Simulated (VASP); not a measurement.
A run of VASP 6.6.1:

File INCAR:

```
SYSTEM = Tc
ALGO     = Normal         ! electronic algorithm
EDIFF    = 1E-7           ! SCF threshold, eV
EDIFFG   = -0.03          ! ionic threshold
ENCUT    = 500            ! plane-wave cutoff, eV
GGA      = PS             ! functional
GGA_COMPAT= .FALSE.      
IBRION   = 2              ! ionic algorithm
ISIF     = 3              ! what is computed and relaxed
ISMEAR   = -1             ! smearing method
LASPH    = .TRUE.         ! aspherical terms in the spheres
LCHARG   = .FALSE.        ! write CHGCAR
LREAL    = .FALSE.        ! projectors in reciprocal space
LWAVE    = .FALSE.        ! write WAVECAR
NELM     = 120            ! most SCF steps
NELMIN   = 4            
NSW      = 80             ! ionic steps
PREC     = Accurate       ! precision mode
SIGMA    = 0.05           ! smearing width, eV
```

The input KPOINTS:

```
k-points
0
G
  10 10 10
  0 0 0
```

The input POSCAR:

```
Tc
1.0
    0.0000000000      1.9250000000      1.9250000000
    1.9250000000      0.0000000000      1.9250000000
    1.9250000000      1.9250000000      0.0000000000
Tc
1
Direct
    0.0000000000      0.0000000000      0.0000000000
```

Potentials or basis: VASP PAW PBE potentials, release 64 (Tc_pv).

Launch:

```sh
$ cat potpaw_PBE.64/Tc_pv/POTCAR > POTCAR
$ mpirun -np 1 vasp_std > vasp.out
```

Hardware: 1 thread of Intel(R) Xeon(R) Platinum 8559C (Emerald Rapids), on a shared host.

Problem. Estimate the wall time of this run.

Solution. Wall time 9.5 s on 1 thread of Intel(R) Xeon(R) Platinum 8559C (Emerald Rapids), with other jobs on the host, peak memory 0.13 GiB. Counts: scf iterations 27, k points 47, ion steps 3.
